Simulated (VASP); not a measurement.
# PdI (CsCl type) (Pm-3m) in VASP: single point with PBEsol

Aim: the single point of PdI (CsCl type) with PBEsol.

Everything below comes from runs of VASP 6.6.1. Logs are shortened: lines on timing, memory, paths and dates and some standing lists are left out, and cuts for length are marked.

## (1) The cell of the first run

The structure is cubic, space group Pm-3m (No. 221). The conventional cell has a = 2.895 Å, b = 2.895 Å, c = 2.895 Å, α = 90.00°, β = 90.00°, γ = 90.00°. Pd (site symmetry m-3m) has 8 I at 2.51 Å and 6 Pd at 2.89 Å within 3.3 Å. Within 3.3 Å of I (site symmetry m-3m) lie 8 Pd at 2.51 Å and 6 I at 2.89 Å.

## (2) Single point, PBEsol

Contents of INCAR:

```
PREC = Accurate
ENCUT = 500
EDIFF = 1E-6
ISMEAR = -1
SIGMA = 0.05
LREAL = F
LASPH = T
NELM = 120
ALGO = Normal
ISIF = 2
LWAVE = F
LCHARG = T
GGA = PS
LELF = T
LVHAR = T
NBANDS = 16
GGA_COMPAT = F
```

Contents of KPOINTS:

```
Automatic mesh
0
Gamma
  15 15 15
```

Contents of POSCAR:

```
PdI
1.0
    2.8946863217      0.0000000000      0.0000000000
    0.0000000000      2.8946863217      0.0000000000
    0.0000000000      0.0000000000      2.8946863217
Pd I
1 1
Direct
    0.0000000000      0.0000000000      0.0000000000
    0.5000000000      0.5000000000      0.5000000000
```

Potentials or basis: VASP PAW PBE potentials, release 64 (Pd, I).

Started as:

```console
> cat potpaw_PBE.64/Pd/POTCAR potpaw_PBE.64/I/POTCAR > POTCAR
> mpirun -np 1 vasp_std > vasp.out
```

OUTCAR:

```text
PREC = Accurate
   ENCUT = 500
   EDIFF = 1E-6
   ISMEAR = -1
   LREAL = F
   LASPH = T
   NELM = 120
   ISIF = 2
   GGA = PS

 ion  position               nearest neighbor table
   1  0.000  0.000  0.000-   2 2.51   2 2.51   2 2.51   2 2.51   2 2.51   2 2.51   2 2.51   2 2.51

   2  0.500  0.500  0.500-   1 2.51   1 2.51   1 2.51   1 2.51   1 2.51   1 2.51   1 2.51   1 2.51

  LATTYP: Found a simple cubic cell.
 ALAT       =     2.8946863217

  Lattice vectors:

 A1 = (   2.8946863217,   0.0000000000,   0.0000000000)
 A2 = (   0.0000000000,   2.8946863217,   0.0000000000)
 A3 = (   0.0000000000,   0.0000000000,   2.8946863217)

Analysis of symmetry for initial positions (statically):
=====================================================================
 Subroutine PRICEL returns:
 Original cell was already a primitive cell.

 Routine SETGRP: Setting up the symmetry group for a
 simple cubic supercell.

 Subroutine GETGRP returns: Found 48 space group operations
 (whereof 48 operations were pure point group operations)
 out of a pool of 48 trial point group operations.

The static configuration has the point symmetry O_h .

Analysis of symmetry for dynamics (positions and initial velocities):
=====================================================================
 Subroutine PRICEL returns:
 Original cell was already a primitive cell.

 Routine SETGRP: Setting up the symmetry group for a
 simple cubic supercell.

 Subroutine GETGRP returns: Found 48 space group operations
 (whereof 48 operations were pure point group operations)
 out of a pool of 48 trial point group operations.

The dynamic configuration has the point symmetry O_h .

 Subroutine INISYM returns: Found 48 space group operations
 (whereof 48 operations are pure point group operations),
 and found     1 'primitive' translations

----------------------------------------------------------------------------------------

                                     Primitive cell

  volume of cell :      24.2552

  direct lattice vectors                    reciprocal lattice vectors
     2.894686322  0.000000000  0.000000000     0.345460575  0.000000000  0.000000000
     0.000000000  2.894686322  0.000000000     0.000000000  0.345460575  0.000000000
     0.000000000  0.000000000  2.894686322     0.000000000  0.000000000  0.345460575

  length of vectors
     2.894686322  2.894686322  2.894686322     0.345460575  0.345460575  0.345460575

  position of ions in fractional coordinates (direct lattice)
[... 79 lines left out ...]
   EDIFF  = 0.1E-05   stopping-criterion for ELM
   LREAL  =      F    real-space projection
   EDIFFG = 0.1E-04   stopping-criterion for IOM
   NSW    =      0    number of steps for IOM
   IBRION =     -1    ionic relax: 0-MD 1-quasi-New 2-CG
   NFREE  =      0    steps in history (QN), initial steepest desc. (CG)
   ISIF   =      2    stress and relaxation
   ISYM   =      2    0-nonsym 1-usesym 2-fastsym
   POTIM  = 0.5000    time-step for ionic-motion
   TEBEG  =    0.0;   TEEND  =   0.0 temperature during run
   PSTRESS=    0.0 pullay stress
   NELECT =      17.0000    total number of electrons
   NUPDOWN=      -1.0000    fix difference up-down
   EMIN   =  10.00;   EMAX   =-10.00  energy-range for DOS
   EFERMI =   0.00;   METHOD = LEGACY
   ISMEAR =    -1;   SIGMA  =   0.05  broadening in eV -4-tet -1-fermi 0-gaus
   EFERMI_NEDOS =   21; number of points for ismear=-14 and -15
   IALGO  =     38    algorithm
   IMIX   =      4    mixing-type and parameters
     AMIX     =   0.40;   BMIX     =  1.00
     AMIX_MAG =   1.60;   BMIX_MAG =  1.00
  volume/ion in A,a.u.               =      12.13        81.84
  Fermi-wavevector in a.u.,A,eV,Ry     =   1.454196  2.748032 28.772052  2.114686
  Thomas-Fermi vector in A             =   2.571375
   LORBIT       =      0    0 simple, 1 ext, 2 COOP (PROOUT), +10 PAW based schemes
   GGA     = PS    functional components
   LHFCALC =     F    Hartree Fock is set to
   AEXX    =    0.0000 exact exchange contribution
   IVDW    =     0    specifies the selected vdW correction
   LEPSILON=     F    determine dielectric tensor
   LRPA    =     F    only Hartree local field effects (RPA)
 non-spin polarized calculation
  energy-cutoff  :      500.00
  volume of cell :       24.26
 maximum number of plane-waves:       630
 NGX is ok and might be reduce to    24

 number of electron      17.0000001 magnetization

 Free energy of the ion-electron system (eV)
  ---------------------------------------------------
  ext. energy  EPLUGINS =         0.00000000
  ---------------------------------------------------
  free energy    TOTEN  =        -0.17431763 eV

  energy without entropy =       -0.16135164  energy(sigma->0) =       -0.16783463

 E-fermi :  21.5352     XC(G=0): -14.5399

 val. band max:       21.5312784960   @ k =   0.4000   0.3333   0.1333
 cond. band min:      21.5476535213   @ k =   0.4000   0.4000   0.0667
 fundamental gap:      0.0163750253
 Fermi energy:        21.5352170006

 k-point     1 :       0.0000    0.0000    0.0000
  band No.  band energies     occupation
      1      -0.6237      2.00000
      2      12.5183      2.00000
      3      12.5183      2.00000
      4      16.1232      2.00000
      5      16.1232      2.00000
      6      16.1232      2.00000
[... 433 lines left out ...]
      3      11.8886      2.00000
      4      13.6829      2.00000
      5      13.8124      2.00000
      6      15.5561      2.00000
[... 8 lines left out ...]
     15      34.9500      0.00000
     16      35.1397      0.00000

 [... further k-points ...]

------------------------ aborting loop because EDIFF is reached ----------------------------------------

  FORCE on cell =-STRESS in cart. coord.  units (eV):
  Direction    XX          YY          ZZ          XY          YZ          ZX
  --------------------------------------------------------------------------------------
  -------------------------------------------------------------------------------------
  Total       32.0942598     32.0942598     32.0942598     -0.0000000      0.0000000      0.0000000
  in kB     2119.9880849   2119.9880849   2119.9880849     -0.0000000      0.0000000      0.0000000
  external PRESSURE =    2119.9880849 kB  Pullay stress =       0.0000000 kB

 VOLUME and BASIS-vectors are now :
 -----------------------------------------------------------------------------
  energy-cutoff  :      500.00
  volume of cell :       24.26
      direct lattice vectors                 reciprocal lattice vectors
     2.894686322  0.000000000  0.000000000     0.345460575  0.000000000  0.000000000
     0.000000000  2.894686322  0.000000000     0.000000000  0.345460575  0.000000000
     0.000000000  0.000000000  2.894686322     0.000000000  0.000000000  0.345460575

 POSITION                                       TOTAL-FORCE (eV/Angst)
 -----------------------------------------------------------------------------------
      0.00000      0.00000      0.00000         0.000000      0.000000      0.000000
      1.44734      1.44734      1.44734         0.000000      0.000000      0.000000
 -----------------------------------------------------------------------------------
    total drift:                               -0.000000      0.000000      0.000000

  FREE ENERGIE OF THE ION-ELECTRON SYSTEM (eV)
  ---------------------------------------------------
  free  energy   TOTEN  =        -0.1743176320 eV

  energy  without entropy=       -0.1613516353  energy(sigma->0) =       -0.16783463
```

Run time: 19 s. Hardware: 1 thread of Intel Xeon 8481C, shared host; peak memory 0.18 GiB.

What came out:

```
Free energy            : -0.1743 eV
Pressure               : 212.0 GPa
Band gap on the k mesh : zero (an odd number of electrons rules out a gap without spin polarisation)
```

Caveat: the cell stands under pressure; the PAW data sets were made with another functional, which shifts forces and pressure a little; spin-orbit coupling is left out, which moves the levels of the heavy elements; an odd number of electrons without spin polarisation forces a metal; a magnetic or distorted state may lie lower.
